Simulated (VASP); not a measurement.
# Mg2O5 (P6/mmm) in VASP: a series of runs, part 2 of 2

VASP 6.6.1.

## Step 3: Single point, PBE, collinear spin, ferromagnetic start

This run uses another cell than the first one, of 17.09 Å³/atom.

Contents of INCAR:

```
ALGO     = Normal         # electronic algorithm
EDIFF    = 1E-6           # SCF threshold, eV
ENCUT    = 520            # plane-wave cutoff, eV
GGA      = PE             # functional
ISIF     = 2              # what is computed and relaxed
ISMEAR   = 0              # smearing method
ISPIN    = 2              # spin polarisation
LASPH    = T              # aspherical terms in the spheres
LCHARG   = F              # write CHGCAR
LORBIT   = 11             # projections on sites
LREAL    = F              # projectors in reciprocal space
LWAVE    = F              # write WAVECAR
MAGMOM   = 0 0 1 1 1 1 1  # initial moments
NBANDS   = 30             # bands
NELM     = 150            # most SCF steps
PREC     = Accurate       # precision mode
SIGMA    = 0.1            # smearing width, eV
```

Contents of KPOINTS:

```
k-points
0
Gamma
  6 6 2
```

Contents of POSCAR:

```
Mg2O5
1.0
    4.2528905683     -0.0000000034      0.0000000000
   -2.1264452812      3.6831112734      0.0000000000
    0.0000000000      0.0000000000      7.6364129405
Mg O
2 5
Direct
    0.0000000000      0.0000000000      0.0000000000
    0.0000000000      0.0000000000      0.5000000000
    0.5000000000      0.0000000000      0.5000000000
    0.0000000000      0.5000000000      0.5000000000
    0.5000000000      0.5000000000      0.5000000000
    0.0000000000      0.0000000000      0.2388788541
    0.0000000000      0.0000000000      0.7611211459
```

Potentials or basis: VASP PAW PBE potentials, release 64 (Mg, O).

The run is started by

```console
cat potpaw_PBE.64/Mg/POTCAR potpaw_PBE.64/O/POTCAR > POTCAR
mpirun -np 1 vasp_std > vasp.out
```

OUTCAR:

```text
EDIFF = 1E-6
   ENCUT = 520
   GGA = PE
   ISIF = 2
   ISMEAR = 0
   ISPIN = 2
   LASPH = T
   LORBIT = 11
   LREAL = F
   NELM = 150
   PREC = Accurate

 ion  position               nearest neighbor table
   1  0.000  0.000  0.000-   6 1.82   7 1.82
   2  0.000  0.000  0.500-   6 1.99   7 1.99   3 2.13   3 2.13   4 2.13   4 2.13   5 2.13   5 2.13

   3  0.500  0.000  0.500-   2 2.13   2 2.13
   4  0.000  0.500  0.500-   2 2.13   2 2.13
   5  0.500  0.500  0.500-   2 2.13   2 2.13
   6  0.000  0.000  0.239-   1 1.82   2 1.99
   7  0.000  0.000  0.761-   1 1.82   2 1.99

  LATTYP: Found a hexagonal cell.
 ALAT       =     4.2528905683
 C/A-ratio  =     1.7955818091

  Lattice vectors:

 A1 = (   4.2528905683,  -0.0000000034,   0.0000000000)
 A2 = (  -2.1264452812,   3.6831112734,   0.0000000000)
 A3 = (   0.0000000000,   0.0000000000,   7.6364129405)

Analysis of symmetry for initial positions (statically):
=====================================================================
 Subroutine PRICEL returns:
 Original cell was already a primitive cell.

 Routine SETGRP: Setting up the symmetry group for a
 hexagonal supercell.

 Subroutine GETGRP returns: Found 24 space group operations
 (whereof 24 operations were pure point group operations)
 out of a pool of 24 trial point group operations.

The static configuration has the point symmetry D_6h.

Analysis of symmetry for dynamics (positions and initial velocities):
=====================================================================
 Subroutine PRICEL returns:
 Original cell was already a primitive cell.

 Routine SETGRP: Setting up the symmetry group for a
 hexagonal supercell.

 Subroutine GETGRP returns: Found 24 space group operations
[... 169 lines left out ...]
 fundamental gap:      0.0235269847
 Fermi energy:        -1.2999073377

 spin component 1

 k-point     1 :       0.0000    0.0000    0.0000
  band No.  band energies     occupation
      1     -20.6749      1.00000
      2     -17.5607      1.00000
      3     -17.4507      1.00000
      4     -17.3543      1.00000
      5     -17.3543      1.00000
      6      -7.3936      1.00000
[... 437 lines left out ...]
     28      11.0848      0.00000
     29      12.6863      0.00000
 Fermi energy:        -1.2999073377

 spin component 2

 k-point     1 :       0.0000    0.0000    0.0000
  band No.  band energies     occupation
      1     -19.8631      1.00000
      2     -16.5954      1.00000
      3     -16.4761      1.00000
      4     -16.3891      1.00000
      5     -16.3891      1.00000
      6      -6.8058      1.00000
[... 437 lines left out ...]
     28      11.2774      0.00000
     29      12.8472      0.00000
 [bands above 29 left out]

------------------------ aborting loop because EDIFF is reached ----------------------------------------

  FORCE on cell =-STRESS in cart. coord.  units (eV):
  Direction    XX          YY          ZZ          XY          YZ          ZX
  --------------------------------------------------------------------------------------
  -------------------------------------------------------------------------------------
  Total       -0.4382985     -0.4382985     -0.2651759     -0.0000000      0.0000000     -0.0000000
  in kB       -5.8707303     -5.8707303     -3.5518632     -0.0000000      0.0000000     -0.0000000
  external PRESSURE =      -5.0977746 kB  Pullay stress =       0.0000000 kB

 VOLUME and BASIS-vectors are now :
 -----------------------------------------------------------------------------
  energy-cutoff  :      520.00
  volume of cell :      119.62
      direct lattice vectors                 reciprocal lattice vectors
     4.252890568 -0.000000003  0.000000000     0.235134195  0.135754791  0.000000000
    -2.126445281  3.683111273  0.000000000     0.000000000  0.271509582  0.000000000
     0.000000000  0.000000000  7.636412940     0.000000000  0.000000000  0.130951535

 POSITION                                       TOTAL-FORCE (eV/Angst)
 -----------------------------------------------------------------------------------
      0.00000      0.00000      0.00000         0.000000      0.000000      0.000000
      0.00000      0.00000      3.81821         0.000000      0.000000      0.000000
      2.12645     -0.00000      3.81821         0.000000      0.000000      0.000000
     -1.06322      1.84156      3.81821         0.000000      0.000000      0.000000
      1.06322      1.84156      3.81821         0.000000      0.000000      0.000000
      0.00000      0.00000      1.82418         0.000000     -0.000000      0.055953
      0.00000      0.00000      5.81224        -0.000000      0.000000     -0.055953
 -----------------------------------------------------------------------------------
    total drift:                                0.000000      0.000000     -0.000000

  FREE ENERGIE OF THE ION-ELECTRON SYSTEM (eV)
  ---------------------------------------------------
  free  energy   TOTEN  =       -28.8606827715 eV

  energy  without entropy=      -28.8220763051  energy(sigma->0) =      -28.84137954

 total charge

# of ion       s       p       d       tot
------------------------------------------
    1        0.188   0.187   0.059   0.434
    2        0.133   0.172   0.084   0.390
    3        1.632   3.063   0.000   4.695
    4        1.632   3.063   0.000   4.695
    5        1.632   3.063   0.000   4.695
    6        1.579   3.325   0.000   4.904
    7        1.579   3.325   0.000   4.904
--------------------------------------------------
tot          8.376  16.197   0.144  24.717

 magnetization (x)

# of ion       s       p       d       tot
------------------------------------------
    1       -0.006  -0.003   0.005  -0.004
    2       -0.004  -0.005  -0.001  -0.010
    3        0.008   0.468   0.000   0.476
    4        0.008   0.468   0.000   0.476
    5        0.008   0.468   0.000   0.476
    6        0.006   0.509   0.000   0.515
    7        0.006   0.509   0.000   0.515
--------------------------------------------------
tot          0.026   2.412   0.004   2.443
```

OSZICAR:

```text
N       E                     dE             d eps       ncg     rms          rms(c)
DAV:   1     0.190976981873E+03    0.19098E+03   -0.15834E+04  1696   0.967E+02
DAV:   2    -0.177758517448E+02   -0.20875E+03   -0.19413E+03  2206   0.226E+02
DAV:   3    -0.337937344617E+02   -0.16018E+02   -0.15543E+02  2004   0.642E+01
[... 15 lines left out ...]
DAV:  19    -0.288606742717E+02   -0.69822E-04   -0.14266E-04  1782   0.756E-02    0.613E-02
DAV:  20    -0.288606754364E+02   -0.11647E-05   -0.63242E-05  1842   0.444E-02    0.217E-02
DAV:  21    -0.288606802629E+02   -0.48265E-05   -0.16564E-05  1908   0.242E-02    0.693E-03
DAV:  22    -0.288606823149E+02   -0.20520E-05   -0.11057E-06  1574   0.681E-03    0.515E-03
DAV:  23    -0.288606827715E+02   -0.45661E-06   -0.51475E-07  1444   0.535E-03
   1 F= -.28860683E+02 E0= -.28841380E+02  d E =-.386065E-01  mag=     2.9351
```

Run time: 62 s. Hardware: 1 thread of Intel Xeon 6975P-C (Granite Rapids), shared host; peak memory 0.31 GiB.

What came out:

```
Free energy                                           : -28.8607 eV
Pressure                                              : -0.5 GPa
Largest force                                         : 0.056 eV/Å
Net moment                                            : 2.93 μB per cell
Site moments                                          : Mg -0.00, -0.01; O +0.48, +0.52 (each value once) μB
Valence electrons inside the program's atomic spheres : Mg 0.43, 0.39; O 4.70, 4.90 (each value once)
```

Forces on the atoms (eV/Å):
```
Mg   0.000  0.000  0.000
Mg   0.000  0.000  0.000
O    0.000  0.000  0.000
O    0.000  0.000  0.000
O    0.000  0.000  0.000
O    0.000  0.000  0.056
O    0.000  0.000 -0.056
```

Stress tensor (GPa, compression positive):
```
-0.59  0.00  0.00
 0.00 -0.59  0.00
 0.00  0.00 -0.36
```

Levels at points of the mesh, in eV from the Fermi level:
Spin up:
```csv
k point,band 16,band 17,band 18,band 19,band 20,band 21,band 22,band 23
"(0.00, 0.00, 0.00)",-1.12,-1.12,0.41,1.55,1.55,1.80,7.38,9.40
"(0.50, 0.00, 0.00)",-1.49,-1.13,-1.02,-0.76,1.33,4.18,4.44,8.26
"(0.00, 0.00, 0.50)",-1.07,-1.07,0.41,1.55,1.55,2.02,6.65,9.96
"(0.50, 0.00, 0.50)",-1.48,-1.21,-1.06,-0.80,1.33,4.18,4.50,8.25
```
Spin down:
```
           k point  band 11  band 12  band 13  band 14  band 15  band 16  band 17  band 18  band 19  band 20
(0.00, 0.00, 0.00)    -1.00    -0.08    -0.08     0.01     0.01     0.16     0.16     1.13     1.86     2.38
(0.50, 0.00, 0.00)    -1.47    -1.30    -0.98    -0.75    -0.59    -0.55    -0.05     0.19     0.58     2.14
(0.00, 0.00, 0.50)    -1.74    -0.16    -0.16     0.09     0.09     0.16     0.16     1.13     2.14     2.38
(0.50, 0.00, 0.50)    -1.30    -1.08    -0.96    -0.70    -0.65    -0.43    -0.11     0.06     0.53     2.14
```

Caveat: the k points lie up to 0.41 Å⁻¹ apart.

## Step 4: Relaxation of cell and atoms, PBE, collinear spin, ferromagnetic start

Contents of INCAR:

```
PREC     = Accurate       # precision mode
ENCUT    = 600            # plane-wave cutoff, eV
EDIFF    = 1E-7           # SCF threshold, eV
ISMEAR   = 0              # smearing method
SIGMA    = 0.1            # smearing width, eV
LREAL    = F              # projectors in reciprocal space
LASPH    = T              # aspherical terms in the spheres
NELM     = 150            # most SCF steps
ALGO     = Normal         # electronic algorithm
ISIF     = 3              # what is computed and relaxed
LWAVE    = F              # write WAVECAR
LCHARG   = F              # write CHGCAR
ISPIN    = 2              # spin polarisation
MAGMOM   = 0 0 1 1 1 1 1  # initial moments
LORBIT   = 11             # projections on sites
GGA      = PE             # functional
IBRION   = 2              # ionic algorithm
NSW      = 90             # ionic steps
EDIFFG   = -0.04          # ionic threshold
```

Contents of KPOINTS:

```
Automatic mesh
0
Gamma
  6 6 2
```

Contents of POSCAR:

```
Mg2O5
1.0
    3.5837565100      0.0000000000      0.0000000000
   -1.7918782500      3.1036241800      0.0000000000
    0.0000000000      0.0000000000      7.6941726000
Mg O
2 5
Direct
    0.0000000000      0.0000000000      0.0000000000
    0.0000000000      0.0000000000      0.5000000000
    0.5000000000      0.0000000000      0.5000000000
    0.0000000000      0.5000000000      0.5000000000
    0.5000000000      0.5000000000      0.5000000000
    0.0000000000      0.0000000000      0.2030656800
    0.0000000000      0.0000000000      0.7969343200
```

The run is started by

```console
cat potpaw_PBE.64/Mg/POTCAR potpaw_PBE.64/O/POTCAR > POTCAR
mpirun -np 1 vasp_std > vasp.out
```

Wall time 11 min (1 thread of Intel Xeon 6975P-C (Granite Rapids), shared host); peak memory 0.31 GiB.

Results (log left out):

* Free energy: -28.7884 eV
* Relaxed volume: 16.64 Å³/atom
* Relaxed cell: a = 4.195 Å, b = 4.195 Å, c = 7.643 Å, α = 90.00°, β = 90.00°, γ = 120.00°
* Space group after relaxing (to 0.1 Å): P6/mmm (No. 191)
* Energy gained by relaxing: 872.2 meV/atom
* Ionic steps: 14
* Pressure after relaxing: 0.0 GPa
* Largest force after relaxing: 0.007 eV/Å
* Net moment: -2.89 μB per cell
* Site moments: Mg +0.01; O -0.46, -0.52 (each value once) μB
* Valence electrons inside the program's atomic spheres: Mg 0.43, 0.41; O 4.71, 4.91 (each value once)

Forces in eV/Å, atoms in the order of the input:
```
Mg   0.000  0.000  0.000
Mg   0.000  0.000  0.000
O    0.000  0.000  0.000
O    0.000  0.000  0.000
O    0.000  0.000  0.000
O    0.000  0.000 -0.007
O    0.000  0.000  0.007
```

Stress tensor (GPa, compression positive):
```
 0.17  0.00  0.00
 0.00  0.17  0.00
 0.00  0.00 -0.20
```

Step by step:
| step | energy change (eV) | largest force (eV/Å) | pressure (GPa) | volume (Å³) |
| --- | --- | --- | --- | --- |
| 1 | 0.0000 | 10.5049 | 49.91 | 85.58 |
| 2 | -2.8120 | 1.9731 | -8.23 | 141.94 |
| 3 | -4.3968 | 1.9399 | 3.29 | 110.39 |
| 4 | -4.4127 | 1.8279 | 4.07 | 109.37 |
| 5 | -4.4230 | 1.6429 | 5.29 | 107.87 |
| 6 | -5.9931 | 0.2088 | -2.14 | 120.06 |
| 7 | -6.0094 | 0.0747 | -2.47 | 120.92 |
| 8 | -6.0170 | 0.2115 | -3.05 | 122.63 |
| 9 | -6.0180 | 0.0987 | -2.84 | 121.97 |
| 10 | -6.0846 | 0.6705 | 0.03 | 117.18 |
| 11 | -6.0846 | 0.6786 | 0.07 | 117.11 |
| 12 | -6.1040 | 0.0113 | 0.45 | 115.74 |
| 13 | -6.1041 | 0.0365 | 0.42 | 115.83 |
| 14 | -6.1057 | 0.0069 | 0.05 | 116.47 |

Final structure:
```
Mg O
1.0
     4.19491    0.00000    0.00000
    -2.09746    3.63290    0.00000
     0.00000    0.00000    7.64272
Mg O
2 5
Direct
  0.00000 0.00000 0.00000
  0.00000 0.00000 0.50000
  0.50000 0.00000 0.50000
  0.00000 0.50000 0.50000
  0.50000 0.50000 0.50000
  0.00000 0.00000 0.23875
  0.00000 0.00000 0.76125
```

Levels at points of the mesh, in eV from the Fermi level:
Spin up:
| k point | band 14 | band 15 | band 16 | band 17 | band 18 | band 19 |
| --- | --- | --- | --- | --- | --- | --- |
| (0.00, 0.00, 0.00) | 0.02 | 0.02 | 0.14 | 0.14 | 1.21 | 1.78 |
| (0.50, 0.00, 0.00) | -0.78 | -0.61 | -0.58 | -0.05 | 0.16 | 0.58 |
| (0.00, 0.00, 0.50) | 0.10 | 0.10 | 0.14 | 0.14 | 1.21 | 2.06 |
| (0.50, 0.00, 0.50) | -0.75 | -0.67 | -0.45 | -0.16 | 0.06 | 0.53 |
Spin down:
```csv
k point,band 15,band 16,band 17,band 18,band 19,band 20,band 21,band 22,band 23,band 24
"(0.00, 0.00, 0.00)",-1.18,-1.12,-1.12,0.50,1.70,1.70,1.73,7.39,9.50,10.19
"(0.50, 0.00, 0.00)",-1.65,-1.48,-1.14,-1.04,-0.73,1.47,4.14,4.46,8.37,9.63
"(0.00, 0.00, 0.50)",-1.18,-1.07,-1.07,0.50,1.70,1.70,1.96,6.67,10.15,11.19
"(0.50, 0.00, 0.50)",-1.58,-1.51,-1.24,-1.07,-0.77,1.47,4.14,4.52,8.36,9.59
```

Caveat: the k points lie up to 0.41 Å⁻¹ apart in the final cell; the volume moved by over 15 % at a fixed basis, so the end points are rough.

## Step 5: Single point, PBE

Contents of INCAR:

```
PREC = Accurate
ENCUT = 600
EDIFF = 1E-6
ISMEAR = 0
SIGMA = 0.1
LREAL = False
LASPH = True
NELM = 120
ALGO = Normal
ISIF = 2
LWAVE = False
LCHARG = False
GGA = PE
NBANDS = 26
GGA_COMPAT = False
```

KPOINTS is that of step 4.

POSCAR is that of step 4.

The run is started by

```console
cat potpaw_PBE.64/Mg/POTCAR potpaw_PBE.64/O/POTCAR > POTCAR
mpirun -np 1 vasp_std > vasp.out
```

It took 41 s on 1 thread of Intel Xeon 8481C, shared host; peak memory 0.23 GiB.

The run converged. Its results:

| Quantity | Value |
| --- | --- |
| Free energy | -22.6801 eV |
| Pressure | 50.0 GPa |
| Largest force | 10.503 eV/Å |
| Band gap on the k mesh | zero (bands 17 and 18 overlap by 0.25 eV) |

Forces on the atoms (eV/Å):
```
Mg    0.000   0.000   0.000
Mg    0.000   0.000   0.000
O     0.000   0.000   0.000
O     0.000   0.000   0.000
O     0.000   0.000   0.000
O     0.000   0.000  10.503
O     0.000   0.000 -10.503
```

Stress tensor (GPa, compression positive):
```
48.19  0.00  0.00
 0.00 48.19  0.00
 0.00  0.00 53.61
```

Levels at points of the mesh, in eV from the Fermi level:
```csv
k point,band 13,band 14,band 15,band 16,band 17,band 18,band 19,band 20,band 21,band 22
"(0.00, 0.00, 0.00)",-0.25,0.03,0.03,0.07,0.07,2.11,2.62,4.37,4.37,8.90
"(0.50, 0.00, 0.00)",-1.36,-1.24,-0.91,-0.67,-0.23,-0.17,0.13,3.88,6.05,6.45
"(0.00, 0.00, 0.50)",-0.43,0.03,0.03,0.06,0.06,2.11,2.82,4.37,4.37,8.06
"(0.50, 0.00, 0.50)",-1.11,-1.02,-0.93,-0.92,-0.41,-0.12,0.09,3.88,6.07,6.52
```

Caveat: the k points lie up to 0.41 Å⁻¹ apart; semilocal functionals underestimate gaps, and a narrow one can read as zero; forces of over 1 eV/Å act on the atoms, so gaps and moduli don't describe the material at rest.

## Step 6: Summary

```tsv
task	spin	cell	cutoff (eV)	gap on the mesh (eV)	pressure (GPa)	moment (μB)	largest force (eV/Å)
single point	collinear, ferromagnetic start	a = 3.584, b = 3.584, c = 7.694 Å, angles 90.0, 90.0, 120.0°, 7 atoms, atomic positions A	520	none	51.1	1.88	10.71
single point	collinear, ferromagnetic start	a = 4.253, b = 4.253, c = 7.636 Å, angles 90.0, 90.0, 120.0°, 7 atoms, atomic positions B	520	none	-0.5	2.93	0.06
relaxation of cell and atoms	collinear, ferromagnetic start	relaxed from a = 3.584, b = 3.584, c = 7.694 Å, angles 90.0, 90.0, 120.0°, 7 atoms, atomic positions A	600	none	0.0	2.89	0.01
single point	off	a = 3.584, b = 3.584, c = 7.694 Å, angles 90.0, 90.0, 120.0°, 7 atoms, atomic positions A	600	none	50.0	-	10.50
```

Alike in all rows: level PBE; potentials or basis VASP PAW PBE potentials, release 64 (Mg, O); k mesh 6 × 6 × 2; smearing gaussian 0.1 eV.

Caveats: all runs use coarse meshes; forces of over 1 eV/Å act on the atoms, so gaps and moduli don't describe the material at rest (at least some runs); the volume moved by over 15 % at a fixed basis, so the end points are rough (at least some runs); semilocal functionals underestimate gaps, and a narrow one can read as zero (at least some runs).

Total energies depend on the potentials used, so only differences within one code and one set of settings carry meaning.

The gap in the log of VASP goes by the Fermi energy; the results here count the filled bands.